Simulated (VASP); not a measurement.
# MnHg (Pm-3m) in VASP: notebook

Runs on MnHg. Level: PBE. Tasks: single point.

Everything below comes from runs of VASP 6.6.1. Logs are shortened: lines on timing, memory, paths and dates and some standing lists are left out, and cuts for length are marked.

## Step 1: The cell of the first run

The structure is cubic, space group Pm-3m (No. 221). Conventional cell: a = 3.315 Å, b = 3.315 Å, c = 3.315 Å, α = 90.00°, β = 90.00°, γ = 90.00°. Within 3.8 Å of Mn (site symmetry m-3m) lie 8 Hg at 2.87 Å and 6 Mn at 3.31 to 3.32 Å. Within 3.8 Å of Hg (site symmetry m-3m) lie 8 Mn at 2.87 Å and 6 Hg at 3.31 Å.

## Step 2: Single point, PBE

File INCAR:

```
PREC     = Accurate       # precision mode
ENCUT    = 520            # plane-wave cutoff, eV
EDIFF    = 1E-6           # SCF threshold, eV
ISMEAR   = -1             # smearing method
SIGMA    = 0.1            # smearing width, eV
LREAL    = False          # projectors in reciprocal space
LASPH    = True           # aspherical terms in the spheres
NELM     = 80             # most SCF steps
ALGO     = Normal         # electronic algorithm
ISIF     = 2              # what is computed and relaxed
LWAVE    = False          # write WAVECAR
LCHARG   = False          # write CHGCAR
GGA      = PE             # functional
NBANDS   = 33             # bands
```

File KPOINTS:

```
Automatic mesh
0
Gamma
  9 9 5
```

File POSCAR:

```
MnHg
1.0
    3.3150000000      0.0000000000      0.0000000000
    0.0000000000      3.3150000000      0.0000000000
    0.0000000000      0.0000000000      6.6300000000
Mn Hg
2 2
Direct
    0.5000000000      0.5000000000      0.2500000000
    0.5000000000      0.5000000000      0.7500000000
    0.0000000000      0.0000000000      0.0000000000
    0.0000000000      0.0000000000      0.5000000000
```

Potentials or basis: VASP PAW PBE potentials, release 64 (Mn_pv, Hg).

On the command line:

```console
$ cat potpaw_PBE.64/Mn_pv/POTCAR potpaw_PBE.64/Hg/POTCAR > POTCAR
$ mpirun -np 1 vasp_std > vasp.out
```

OUTCAR:

```text
PREC = Accurate
   ENCUT = 520
   EDIFF = 1E-6
   ISMEAR = -1
   LREAL = False
   LASPH = True
   NELM = 80
   ISIF = 2
   GGA = PE

 ion  position               nearest neighbor table
   1  0.500  0.500  0.250-   3 2.87   4 2.87   3 2.87   4 2.87   3 2.87   4 2.87   3 2.87   4 2.87

   2  0.500  0.500  0.750-   3 2.87   4 2.87   3 2.87   4 2.87   3 2.87   4 2.87   3 2.87   4 2.87

   3  0.000  0.000  0.000-   1 2.87   2 2.87   1 2.87   2 2.87   1 2.87   2 2.87   1 2.87   2 2.87
                             4 3.31   4 3.31
   4  0.000  0.000  0.500-   1 2.87   2 2.87   1 2.87   2 2.87   1 2.87   2 2.87   1 2.87   2 2.87
                             3 3.31   3 3.31

  LATTYP: Found a simple tetragonal cell.
 ALAT       =     3.3150000000
 C/A-ratio  =     2.0000000000

  Lattice vectors:

 A1 = (   3.3150000000,   0.0000000000,   0.0000000000)
 A2 = (   0.0000000000,   3.3150000000,   0.0000000000)
 A3 = (   0.0000000000,   0.0000000000,   6.6300000000)

Analysis of symmetry for initial positions (statically):
=====================================================================
 Subroutine PRICEL returns following result:

  LATTYP: Found a simple cubic cell.
 ALAT       =     3.3150000000

  Lattice vectors:

 A1 = (   3.3150000000,   0.0000000000,   0.0000000000)
 A2 = (   0.0000000000,   3.3150000000,   0.0000000000)
 A3 = (   0.0000000000,   0.0000000000,   3.3150000000)

   2 primitive cells build up your supercell.

 Routine SETGRP: Setting up the symmetry group for a
 simple tetragonal supercell.

 Subroutine GETGRP returns: Found 16 space group operations
 (whereof 16 operations were pure point group operations)
 out of a pool of 16 trial point group operations.

The static configuration has the point symmetry D_4h.

Analysis of symmetry for dynamics (positions and initial velocities):
=====================================================================
 Subroutine PRICEL returns following result:

  LATTYP: Found a simple cubic cell.
 ALAT       =     3.3150000000

  Lattice vectors:

 A1 = (   3.3150000000,   0.0000000000,   0.0000000000)
 A2 = (   0.0000000000,   3.3150000000,   0.0000000000)
 A3 = (   0.0000000000,   0.0000000000,   3.3150000000)

   2 primitive cells build up your supercell.

 Routine SETGRP: Setting up the symmetry group for a
 simple tetragonal supercell.

 Subroutine GETGRP returns: Found 16 space group operations
 (whereof 16 operations were pure point group operations)
 out of a pool of 16 trial point group operations.

The dynamic configuration has the point symmetry D_4h.

 Subroutine INISYM returns: Found 16 space group operations
 (whereof 16 operations are pure point group operations),
 and found     2 'primitive' translations

----------------------------------------------------------------------------------------

                                     Primitive cell

  volume of cell :      36.4293

  direct lattice vectors                    reciprocal lattice vectors
     3.315000000  0.000000000  0.000000000     0.301659125  0.000000000  0.000000000
     0.000000000  3.315000000  0.000000000     0.000000000  0.301659125  0.000000000
     0.000000000  0.000000000  3.315000000     0.000000000  0.000000000  0.301659125

  length of vectors
     3.315000000  3.315000000  3.315000000     0.301659125  0.301659125  0.301659125

  position of ions in fractional coordinates (direct lattice)
     0.500000000  0.500000000  0.500000000
     0.000000000  0.000000000  0.000000000

  ion indices of the primitive-cell ions
   primitive index   ion index
                 1           1
                 2           3

----------------------------------------------------------------------------------------

 KPOINTS: Automatic mesh

Automatic generation of k-mesh.
 Grid dimensions read from file:
 generate k-points for:    9    9    5

 Generating k-lattice:

  Cartesian coordinates                     Fractional coordinates (reciprocal lattice)
     0.033517681  0.000000000  0.000000000     0.111111111  0.000000000  0.000000000
     0.000000000  0.033517681  0.000000000     0.000000000  0.111111111  0.000000000
     0.000000000  0.000000000  0.030165913     0.000000000  0.000000000  0.200000000

  Length of vectors
     0.033517681  0.033517681  0.030165913

  Shift w.r.t. Gamma in fractional coordinates (k-lattice)
     0.000000000  0.000000000  0.000000000

 Subroutine IBZKPT returns following result:
 ===========================================

 Found     45 irreducible k-points:

 Following reciprocal coordinates:
            Coordinates               Weight
  0.000000  0.000000  0.000000      1.000000
  0.111111  0.000000  0.000000      4.000000
  0.222222  0.000000  0.000000      4.000000
  0.333333  0.000000  0.000000      4.000000
  0.444444  0.000000  0.000000      4.000000
  0.111111  0.111111  0.000000      4.000000
[... 16 lines left out ...]
  0.333333  0.111111  0.200000     16.000000
  0.444444  0.111111  0.200000     16.000000
 [... further k-points ...]
   k-points           NKPTS =     45   k-points in BZ     NKDIM =     45   number of bands    NBANDS=     33
   number of dos      NEDOS =    301   number of ions     NIONS =      4
   total plane-waves  NPLWV =  39200
   dimension x,y,z NGX =    28 NGY =   28 NGZ =   50
   dimension x,y,z NGXF=    56 NGYF=   56 NGZF=  100
   ions per type =               2   2
   NGX,Y,Z   is equivalent  to a cutoff of  14.04, 14.04, 12.54 a.u.
   NGXF,Y,Z  is equivalent  to a cutoff of  28.08, 28.08, 25.07 a.u.
 SYSTEM =  unknown system
   PREC   = accura    normal or accurate (medium, high low for compatibility)
   ISTART =      0    job   : 0-new  1-cont  2-samecut
   ICHARG =      2    charge: 1-file 2-atom 10-const
   ISPIN  =      1    spin polarized calculation?
   LNONCOLLINEAR =      F non collinear calculations
   LSORBIT =      F    spin-orbit coupling
   LASPH  =      T    aspherical Exc in radial PAW
   ENCUT  =  520.0 eV  38.22 Ry    6.18 a.u.   6.16  6.16 12.33*2*pi/ulx,y,z
   NELM   =     80;   NELMIN=  2; NELMDL= -5     # of ELM steps
   EDIFF  = 0.1E-05   stopping-criterion for ELM
   LREAL  =      F    real-space projection
   EDIFFG = 0.1E-04   stopping-criterion for IOM
   NSW    =      0    number of steps for IOM
   IBRION =     -1    ionic relax: 0-MD 1-quasi-New 2-CG
   NFREE  =      0    steps in history (QN), initial steepest desc. (CG)
   ISIF   =      2    stress and relaxation
   ISYM   =      2    0-nonsym 1-usesym 2-fastsym
   POTIM  = 0.5000    time-step for ionic-motion
   TEBEG  =    0.0;   TEEND  =   0.0 temperature during run
   PSTRESS=    0.0 pullay stress
   NELECT =      50.0000    total number of electrons
   NUPDOWN=      -1.0000    fix difference up-down
   EMIN   =  10.00;   EMAX   =-10.00  energy-range for DOS
   EFERMI =   0.00;   METHOD = LEGACY
   ISMEAR =    -1;   SIGMA  =   0.10  broadening in eV -4-tet -1-fermi 0-gaus
   EFERMI_NEDOS =   21; number of points for ismear=-14 and -15
   IALGO  =     38    algorithm
   IMIX   =      4    mixing-type and parameters
     AMIX     =   0.40;   BMIX     =  1.00
     AMIX_MAG =   1.60;   BMIX_MAG =  1.00
  volume/ion in A,a.u.               =      18.21       122.92
  Fermi-wavevector in a.u.,A,eV,Ry     =   1.444014  2.728790 28.370534  2.085175
  Thomas-Fermi vector in A             =   2.562356
   LORBIT       =      0    0 simple, 1 ext, 2 COOP (PROOUT), +10 PAW based schemes
   GGA     = PE    functional components
   LHFCALC =     F    Hartree Fock is set to
   AEXX    =    0.0000 exact exchange contribution
   IVDW    =     0    specifies the selected vdW correction
   LEPSILON=     F    determine dielectric tensor
   LRPA    =     F    only Hartree local field effects (RPA)
 non-spin polarized calculation
  energy-cutoff  :      520.00
  volume of cell :       72.86
 maximum number of plane-waves:      1980
 NGX is ok and might be reduce to    28
   NGX = 13   NGY = 13   NGZ = 25

 number of electron      50.0000021 magnetization

 Free energy of the ion-electron system (eV)
  ---------------------------------------------------
  ext. energy  EPLUGINS =         0.00000000
  ---------------------------------------------------
  free energy    TOTEN  =       -14.23224347 eV

  energy without entropy =      -13.86954915  energy(sigma->0) =      -14.05089631

 E-fermi :   4.7497     XC(G=0): -11.7294

 val. band max:        4.7431209987   @ k =   0.4444   0.1111   0.4000
 cond. band min:       4.7565296451   @ k =   0.3333   0.3333   0.4000
 fundamental gap:      0.0134086464
 Fermi energy:         4.7497443343

 k-point     1 :       0.0000    0.0000    0.0000
  band No.  band energies     occupation
      1     -42.8851      2.00000
      2     -42.8672      2.00000
      3     -42.8672      2.00000
      4     -42.8672      2.00000
      5     -42.8661      2.00000
      6     -42.8661      2.00000
[... 25 lines left out ...]
     32      10.5569      0.00000
     33      14.5274      0.00000

 k-point     2 :       0.1111    0.0000    0.0000
  band No.  band energies     occupation
      1     -42.8849      2.00000
      2     -42.8693      2.00000
      3     -42.8681      2.00000
      4     -42.8671      2.00000
      5     -42.8671      2.00000
      6     -42.8659      2.00000
[... 25 lines left out ...]
     32      10.9456      0.00000
     33      13.3151      0.00000

 k-point     3 :       0.2222    0.0000    0.0000
  band No.  band energies     occupation
      1     -42.8842      2.00000
      2     -42.8746      2.00000
      3     -42.8731      2.00000
      4     -42.8668      2.00000
      5     -42.8668      2.00000
      6     -42.8655      2.00000
[... 25 lines left out ...]
     32      11.9941      0.00000
     33      11.9941      0.00000

 k-point     4 :       0.3333    0.0000    0.0000
  band No.  band energies     occupation
      1     -42.8835      2.00000
      2     -42.8806      2.00000
      3     -42.8788      2.00000
      4     -42.8664      2.00000
      5     -42.8664      2.00000
      6     -42.8649      2.00000
[... 673 lines left out ...]
     32      10.5280      0.00000
     33      11.0905      0.00000

 k-point    23 :       0.3333    0.1111    0.2000
  band No.  band energies     occupation
      1     -42.8817      2.00000
      2     -42.8803      2.00000
      3     -42.8788      2.00000
      4     -42.8683      2.00000
      5     -42.8678      2.00000
      6     -42.8671      2.00000
[... 25 lines left out ...]
     32      11.3552      0.00000
     33      11.5824      0.00000

 k-point    24 :       0.4444    0.1111    0.2000
  band No.  band energies     occupation
      1     -42.8842      2.00000
      2     -42.8826      2.00000
      3     -42.8813      2.00000
      4     -42.8680      2.00000
      5     -42.8676      2.00000
      6     -42.8668      2.00000
[... 25 lines left out ...]
     32       9.9028      0.00000
     33      12.7348      0.00000

 [... further k-points ...]

------------------------ aborting loop because EDIFF is reached ----------------------------------------

  FORCE on cell =-STRESS in cart. coord.  units (eV):
  Direction    XX          YY          ZZ          XY          YZ          ZX
  --------------------------------------------------------------------------------------
  -------------------------------------------------------------------------------------
  Total       -6.2347858     -6.2347858     -6.2269997      0.0000000     -0.0000000      0.0000000
  in kB     -137.1044419   -137.1044419   -136.9332234      0.0000000     -0.0000000      0.0000000
  external PRESSURE =    -137.0473691 kB  Pullay stress =       0.0000000 kB

 VOLUME and BASIS-vectors are now :
 -----------------------------------------------------------------------------
  energy-cutoff  :      520.00
  volume of cell :       72.86
      direct lattice vectors                 reciprocal lattice vectors
     3.315000000  0.000000000  0.000000000     0.301659125  0.000000000  0.000000000
     0.000000000  3.315000000  0.000000000     0.000000000  0.301659125  0.000000000
     0.000000000  0.000000000  6.630000000     0.000000000  0.000000000  0.150829563

 POSITION                                       TOTAL-FORCE (eV/Angst)
 -----------------------------------------------------------------------------------
      1.65750      1.65750      1.65750        -0.000000     -0.000000      0.000000
      1.65750      1.65750      4.97250         0.000000     -0.000000     -0.000000
      0.00000      0.00000      0.00000        -0.000000      0.000000     -0.000000
      0.00000      0.00000      3.31500        -0.000000      0.000000     -0.000000
 -----------------------------------------------------------------------------------
    total drift:                                0.000000      0.000000      0.000000

  FREE ENERGIE OF THE ION-ELECTRON SYSTEM (eV)
  ---------------------------------------------------
  free  energy   TOTEN  =       -14.2322434742 eV

  energy  without entropy=      -13.8695491471  energy(sigma->0) =      -14.05089631
```

Run time: 2 min. Hardware: 1 thread of Intel Xeon 8259CL, shared host; peak memory 0.25 GiB.

Results:

| Item | Value |
| --- | --- |
| Free energy | -14.2322 eV |
| Pressure | -13.7 GPa |
| Band gap on the k mesh | zero (bands 25 and 26 overlap by 0.61 eV) |

Caveat: the cell stands under tension; spin-orbit coupling is left out, which moves the levels of the heavy elements; the run has no spin polarisation. Spin polarisation is off, so any magnetic state and its effect on volume and gap are missing.

## Step 3: Single point, PBE, collinear spin, ferromagnetic start

File INCAR:

```
PREC     = Accurate       # precision mode
ENCUT    = 520            # plane-wave cutoff, eV
EDIFF    = 1E-7           # SCF threshold, eV
ISMEAR   = -1             # smearing method
SIGMA    = 0.1            # smearing width, eV
LREAL    = False          # projectors in reciprocal space
LASPH    = True           # aspherical terms in the spheres
NELM     = 150            # most SCF steps
ALGO     = Normal         # electronic algorithm
ISIF     = 2              # what is computed and relaxed
LWAVE    = False          # write WAVECAR
LCHARG   = False          # write CHGCAR
ISPIN    = 2              # spin polarisation
MAGMOM   = 4 4 0 0        # initial moments
LORBIT   = 11             # projections on sites
LMAXMIX  = 4              # l up to which the mixer works
GGA      = PE             # functional
NBANDS   = 37             # bands
```

File KPOINTS:

```
regular mesh
0
Gamma
  9 9 5
```

POSCAR is that of step 2.

Potentials or basis: VASP PAW PBE potentials, release 64 (Mn_pv, Hg).

On the command line:

```console
$ cat potpaw_PBE.64/Mn_pv/POTCAR potpaw_PBE.64/Hg/POTCAR > POTCAR
$ mpirun -np 1 vasp_std > vasp.out
```

Run time: 5.4 min. Hardware: 1 thread of Intel Xeon 8259CL, shared host; peak memory 0.34 GiB.

Results (log left out):

```yaml
Free_energy: -17.0325 eV
Pressure: 0.8 GPa
Net_moment: 7.77 μB per cell
Site_moments: Mn +3.80; Hg -0.05 μB
Valence_electrons_inside_the_program's_atomic_spheres: Mn 11.40; Hg 10.59
```

Levels at points of the mesh, in eV from the Fermi level:
Spin up:
```csv
k point,band 26,band 27,band 28,band 29,band 30,band 31,band 32,band 33
"(0.00, 0.00, 0.00)",-2.04,-2.04,-2.04,-1.55,4.89,4.89,4.89,8.58
```
Spin down:
```tsv
k point	band 19	band 20	band 21	band 22	band 23	band 24
(0.00, 0.00, 0.00)	-4.45	-0.03	0.32	0.32	0.45	0.45
```

Caveat: spin-orbit coupling is left out, which moves the levels of the heavy elements.

## Step 4: Single point, PBE, collinear spin, ferromagnetic start

File INCAR:

```
SYSTEM = MnHg
PREC = Accurate ; ENCUT = 520
EDIFF = 1E-7 ; ISMEAR = -1
SIGMA = 0.1 ; LREAL = .FALSE.
LASPH = .TRUE. ; NELM = 150
ALGO = Normal ; ISIF = 2
LWAVE = .FALSE. ; LCHARG = .FALSE.
ISPIN = 2 ; MAGMOM = 4 4 0 0
LORBIT = 11 ; LMAXMIX = 4
GGA = PE ; NBANDS = 37
```

File KPOINTS:

```
Automatic mesh
0
G
  9 9 5
  0 0 0
```

POSCAR is that of step 3.

On the command line:

```console
$ cat potpaw_PBE.64/Mn_pv/POTCAR potpaw_PBE.64/Hg/POTCAR > POTCAR
$ mpirun -np 1 vasp_std > vasp.out
```

Wall time 5.1 min (1 thread of Intel Xeon 8259CL, shared host); peak memory 0.34 GiB.

Results (log left out):

* Free energy: -17.0325 eV
* Pressure: 0.8 GPa
* Net moment: 7.77 μB per cell
* Site moments: Mn +3.80; Hg -0.05 μB
* Valence electrons inside the program's atomic spheres: Mn 11.40; Hg 10.59

Levels at points of the mesh, in eV from the Fermi level:
Spin up:
```csv
k point,band 25,band 26,band 27,band 28,band 29,band 30,band 31,band 32,band 33,band 34
"(0.00, 0.00, 0.00)",-2.25,-2.04,-2.04,-2.04,-1.55,4.89,4.89,4.89,8.58,10.05
```
Spin down:
```tsv
k point	band 17	band 18	band 19	band 20	band 21	band 22	band 23	band 24	band 25	band 26
(0.00, 0.00, 0.00)	-6.97	-5.00	-4.45	-0.03	0.32	0.32	0.45	0.45	1.31	1.50
```

Caveat: spin-orbit coupling is left out, which moves the levels of the heavy elements.
